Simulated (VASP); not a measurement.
# HfS2 in VASP: further runs, part 2 of 2

VASP 6.6.1. The steps go on from the part before.

## (4) Single point, PBE+D3(BJ)+U

This run uses another cell than the first one.

Contents of INCAR:

```
SYSTEM = HfS2
PREC = Accurate ; ENCUT = 400
EDIFF = 1E-6 ; ISMEAR = 0
SIGMA = 0.02 ; LREAL = .False.
LASPH = .True. ; NELM = 200
ALGO = Normal ; ISIF = 2
LWAVE = .False. ; LCHARG = .True.
LMAXMIX = 4 ; LDAU = .True.
LDAUTYPE = 2 ; LDAUL = 2 -1
LDAUU = 6 0 ; LDAUJ = 0 0
LDAUPRINT = 1 ; LDIPOL = .True.
IDIPOL = 3 ; DIPOL = 0.5 0.5 0.500
GGA = PE ; IVDW = 12
LELF = .True. ; LVHAR = .True.
LVACPOTAV = .True. ; NBANDS = 18
GGA_COMPAT = .False. ; NELMDL = -8
```

Contents of KPOINTS:

```
regular mesh
0
Gamma
  9 9 1
  0 0 0
```

Contents of POSCAR:

```
HfS2
1.0
    3.4740000000      0.0000000000      0.0000000000
   -1.7370000000      3.0085722527      0.0000000000
    0.0000000000      0.0000000000     32.0000000000
Hf S
1 2
Direct
    0.0000000000      0.0000000000      0.5000000000
    0.3333333333      0.6666666667      0.5478437500
    0.6666666667      0.3333333333      0.4521562500
```

Potentials or basis: VASP PAW PBE potentials, release 64 (Hf_pv, S).

Run with:

```sh
cat potpaw_PBE.64/Hf_pv/POTCAR potpaw_PBE.64/S/POTCAR > POTCAR
mpirun -np 1 vasp_std > vasp.out
```

OUTCAR:

```text
SYSTEM = HfS2
   PREC = Accurate
   ENCUT = 400
   EDIFF = 1E-6
   ISMEAR = 0
   LREAL = .False.
   LASPH = .True.
   NELM = 200
   ISIF = 2
   GGA = PE
   IVDW = 12
   NELMDL = -8
 IVDW          = 12

 ion  position               nearest neighbor table
   1  0.000  0.000  0.500-   2 2.52   3 2.52   2 2.52   3 2.52   3 2.52   2 2.52
   2  0.333  0.667  0.548-   1 2.52   1 2.52   1 2.52
   3  0.667  0.333  0.452-   1 2.52   1 2.52   1 2.52

  LATTYP: Found a hexagonal cell.
 ALAT       =     3.4740000000
 C/A-ratio  =     9.2112838227

  Lattice vectors:

 A1 = (   3.4740000000,   0.0000000000,   0.0000000000)
 A2 = (  -1.7370000000,   3.0085722527,   0.0000000000)
 A3 = (   0.0000000000,   0.0000000000,  32.0000000000)

Analysis of symmetry for initial positions (statically):
=====================================================================
 Subroutine PRICEL returns:
 Original cell was already a primitive cell.

 Routine SETGRP: Setting up the symmetry group for a
 hexagonal supercell.

 Subroutine GETGRP returns: Found 12 space group operations
 (whereof 12 operations were pure point group operations)
 out of a pool of 24 trial point group operations.

The static configuration has the point symmetry D_3d.

Analysis of symmetry for dynamics (positions and initial velocities):
=====================================================================
 Subroutine PRICEL returns:
 Original cell was already a primitive cell.

 Routine SETGRP: Setting up the symmetry group for a
 hexagonal supercell.

 Subroutine GETGRP returns: Found 12 space group operations
 (whereof 12 operations were pure point group operations)
 out of a pool of 24 trial point group operations.

The dynamic configuration has the point symmetry D_3d.

 Subroutine INISYM returns: Found 12 space group operations
 (whereof 12 operations are pure point group operations),
 and found     1 'primitive' translations

----------------------------------------------------------------------------------------

                                     Primitive cell

  volume of cell :     334.4570

  direct lattice vectors                    reciprocal lattice vectors
     3.474000000  0.000000000  0.000000000     0.287852619  0.166191787  0.000000000
    -1.737000000  3.008572253  0.000000000     0.000000000  0.332383575  0.000000000
     0.000000000  0.000000000 32.000000000     0.000000000  0.000000000  0.031250000

  length of vectors
     3.474000000  3.474000000 32.000000000     0.332383575  0.332383575  0.031250000

  position of ions in fractional coordinates (direct lattice)
     0.000000000  0.000000000  0.500000000
     0.333333333  0.666666667  0.547843750
     0.666666667  0.333333333  0.452156250

  ion indices of the primitive-cell ions
   primitive index   ion index
                 1           1
                 2           2
                 3           3

[... 80 lines left out ...]
  Fermi-wavevector in a.u.,A,eV,Ry     =   0.660849  1.248824  5.941957  0.436722
  Thomas-Fermi vector in A             =   1.733425
   LORBIT       =      0    0 simple, 1 ext, 2 COOP (PROOUT), +10 PAW based schemes
 LDA+U is selected, type is set to LDAUTYPE =  2
   angular momentum for each species LDAUL =     2   -1
   U (eV)           for each species LDAUU =   6.0  0.0
   J (eV)           for each species LDAUJ =   0.0  0.0
   GGA     = PE    functional components
   LHFCALC =     F    Hartree Fock is set to
   AEXX    =    0.0000 exact exchange contribution
   IVDW    =    12    specifies the selected vdW correction
   LEPSILON=     F    determine dielectric tensor
   LRPA    =     F    only Hartree local field effects (RPA)
 non-spin polarized calculation
 Gauss-broadening in eV      SIGMA  =   0.02
  energy-cutoff  :      400.00
  volume of cell :      334.46
 maximum number of plane-waves:      6113
 NGX is ok and might be reduce to    24
   NGX = 11   NGY = 11   NGZ =105

 dipolmoment           0.000000      0.000000      0.000000 electrons x Angstroem

atom =   1  type =  1  l = 2

 onsite density matrix

spin component  1

  0.1213  0.0000 -0.0000 -0.0719 -0.0000
  0.0000  0.1705  0.0000 -0.0000 -0.0719
 -0.0000  0.0000  0.0632 -0.0000 -0.0000
 -0.0719 -0.0000 -0.0000  0.1705 -0.0000
 -0.0000 -0.0719 -0.0000 -0.0000  0.1213

spin component  2

  0.1213  0.0000 -0.0000 -0.0719 -0.0000
  0.0000  0.1705  0.0000 -0.0000 -0.0719
 -0.0000  0.0000  0.0632 -0.0000 -0.0000
 -0.0719 -0.0000 -0.0000  0.1705 -0.0000
 -0.0000 -0.0719 -0.0000 -0.0000  0.1213

 occupancies and eigenvectors

  o =  0.0632  v = -0.0000 -0.0000 -1.0000 -0.0000 -0.0000  0.0000  0.0000  0.0000  0.0000  0.0000      0.0000  0.0000  0.0000  0.0000  0.0000  0.0000  0.0000  0.0000  0.0000  0.0000
  o =  0.0632  v =  0.0000  0.0000  0.0000  0.0000  0.0000 -0.0000 -0.0000 -1.0000 -0.0000 -0.0000      0.0000  0.0000  0.0000  0.0000  0.0000  0.0000  0.0000  0.0000  0.0000  0.0000
  o =  0.0699  v =  0.0001  0.5816 -0.0000  0.0000  0.8135  0.0000  0.0000  0.0000  0.0000  0.0000      0.0000  0.0000  0.0000  0.0000  0.0000  0.0000  0.0000  0.0000  0.0000  0.0000
  o =  0.0699  v =  0.0000  0.0000  0.0000  0.0000  0.0000  0.0001  0.5816 -0.0000  0.0000  0.8135      0.0000  0.0000  0.0000  0.0000  0.0000  0.0000  0.0000  0.0000  0.0000  0.0000
  o =  0.0699  v =  0.0000  0.0000  0.0000  0.0000  0.0000 -0.8135  0.0000 -0.0000 -0.5816  0.0001      0.0000  0.0000  0.0000  0.0000  0.0000  0.0000  0.0000  0.0000  0.0000  0.0000
  o =  0.0699  v = -0.8135  0.0000 -0.0000 -0.5816  0.0001  0.0000  0.0000  0.0000  0.0000  0.0000      0.0000  0.0000  0.0000  0.0000  0.0000  0.0000  0.0000  0.0000  0.0000  0.0000
  o =  0.2219  v =  0.0000  0.0000  0.0000  0.0000  0.0000  0.0000 -0.8135 -0.0000 -0.0000  0.5816      0.0000  0.0000  0.0000  0.0000  0.0000  0.0000  0.0000  0.0000  0.0000  0.0000
  o =  0.2219  v =  0.0000 -0.8135 -0.0000 -0.0000  0.5816  0.0000  0.0000  0.0000  0.0000  0.0000      0.0000  0.0000  0.0000  0.0000  0.0000  0.0000  0.0000  0.0000  0.0000  0.0000
  o =  0.2219  v = -0.5816 -0.0000 -0.0000  0.8135  0.0000  0.0000  0.0000  0.0000  0.0000  0.0000      0.0000  0.0000  0.0000  0.0000  0.0000  0.0000  0.0000  0.0000  0.0000  0.0000
  o =  0.2219  v =  0.0000  0.0000  0.0000  0.0000  0.0000 -0.5816 -0.0000 -0.0000  0.8135  0.0000      0.0000  0.0000  0.0000  0.0000  0.0000  0.0000  0.0000  0.0000  0.0000  0.0000

 number of electron      22.0000003 magnetization

 dipolmoment           0.000000      0.000000     -0.000000 electrons x Angstroem

 Free energy of the ion-electron system (eV)
  ---------------------------------------------------
  ext. energy  EPLUGINS =         0.00000000
  ---------------------------------------------------
  free energy    TOTEN  =       -19.27492215 eV

  energy without entropy =      -19.27492215  energy(sigma->0) =      -19.27492215

 E-fermi :  -4.0756     XC(G=0):  -2.1996

 val. band max:       -4.1644475687   @ k =   0.0000   0.0000   0.0000
 cond. band min:      -2.8179406901   @ k =   0.4444   0.0000   0.0000
 fundamental gap:      1.3465068786
 Fermi energy:        -4.0756030992

 k-point     1 :       0.0000    0.0000    0.0000
  band No.  band energies     occupation
      1     -35.9917      2.00000
      2     -35.8821      2.00000
      3     -35.8821      2.00000
      4     -17.5853      2.00000
      5     -16.1403      2.00000
      6      -8.8767      2.00000
[... 229 lines left out ...]
      5     -15.7759      2.00000
      6      -8.3481      2.00000
[... 10 lines left out ...]
     17       3.5189      0.00000
     18       4.9933      0.00000

------------------------ aborting loop because EDIFF is reached ----------------------------------------

 Edisp (eV)   -0.73710

 E8    (eV) :    -0.3388

  FORCE on cell =-STRESS in cart. coord.  units (eV):
  Direction    XX          YY          ZZ          XY          YZ          ZX
  --------------------------------------------------------------------------------------
  -------------------------------------------------------------------------------------
  Total       6.21116     6.21116     1.79609     0.00000     0.00000    -0.00000
  in kB      29.75384    29.75384     8.60396     0.00000     0.00000    -0.00000
  external pressure =       22.70 kB  Pullay stress =        0.00 kB

 VOLUME and BASIS-vectors are now :
 -----------------------------------------------------------------------------
  energy-cutoff  :      400.00
  volume of cell :      334.46
      direct lattice vectors                 reciprocal lattice vectors
     3.474000000  0.000000000  0.000000000     0.287852619  0.166191787  0.000000000
    -1.737000000  3.008572253  0.000000000     0.000000000  0.332383575  0.000000000
     0.000000000  0.000000000 32.000000000     0.000000000  0.000000000  0.031250000

 POSITION                                       TOTAL-FORCE (eV/Angst)
 -----------------------------------------------------------------------------------
      0.00000      0.00000     16.00000         0.000000      0.000000      0.000000
     -0.00000      2.00571     17.53100        -0.000000     -0.000000      0.599625
      1.73700      1.00286     14.46900         0.000000      0.000000     -0.599625
 -----------------------------------------------------------------------------------
    total drift:                                0.000000     -0.000000     -0.000000

  FREE ENERGIE OF THE ION-ELECTRON SYSTEM (eV)
  ---------------------------------------------------
  free  energy   TOTEN  =       -20.0120178246 eV

  energy  without entropy=      -20.0120178246  energy(sigma->0) =      -20.01201782

 vacuum level on the upper side and lower side of the slab         1.934         1.934
```

Run time: 87 s. Hardware: 1 thread of Intel Xeon Platinum 8375C at 2.90GHz (Ice Lake), shared host; peak memory 0.33 GiB.

What came out:

```yaml
Free_energy: -20.0120 eV
Largest_force: 0.600 eV/Å
Band_gap_on_the_k_mesh: 1.35 eV (least direct gap 2.45 eV)
Dispersion_energy_per_atom: -0.246 eV
```

Forces in eV/Å, atoms in the order of the input:
```
Hf   0.000  0.000  0.000
S    0.000  0.000  0.600
S    0.000  0.000 -0.600
```

Eigenvalues of the final occupation matrices:
```tsv
site	spin	trace	eigenvalues
site 1 d	1	0.65	0.06 0.07 0.07 0.22 0.22
site 1 d	2	0.65	0.06 0.07 0.07 0.22 0.22
```

Caveat: spin-orbit coupling is left out, which moves the levels of the heavy elements.

## (5) The runs side by side

```tsv
level	U	cell	gap on the mesh (eV)	largest force (eV/Å)
PBE+D3(BJ)	-	a = 3.836, b = 3.836, c = 32.000 Å, angles 90.0, 90.0, 120.0°, 3 atoms, atomic positions A	1.59	1.02
PBE+D3(BJ)	-	a = 3.836, b = 3.836, c = 32.000 Å, angles 90.0, 90.0, 120.0°, 3 atoms, atomic positions B	1.40	1.68
PBE+D3(BJ)+U	Hf d U = 6.0 eV	a = 3.474, b = 3.474, c = 32.000 Å, angles 90.0, 90.0, 120.0°, 3 atoms, atomic positions B	1.35	0.60
```

Alike in all rows: task single point; potentials or basis VASP PAW PBE potentials, release 64 (Hf_pv, S); no spin polarisation; k mesh 9 × 9 × 1; cutoff (eV) 400; smearing gaussian 0.02 eV.

Caveats: spin-orbit coupling is left out, which moves the levels of the heavy elements.

Total energies depend on the potentials used, so only differences within one code and one set of settings carry meaning.
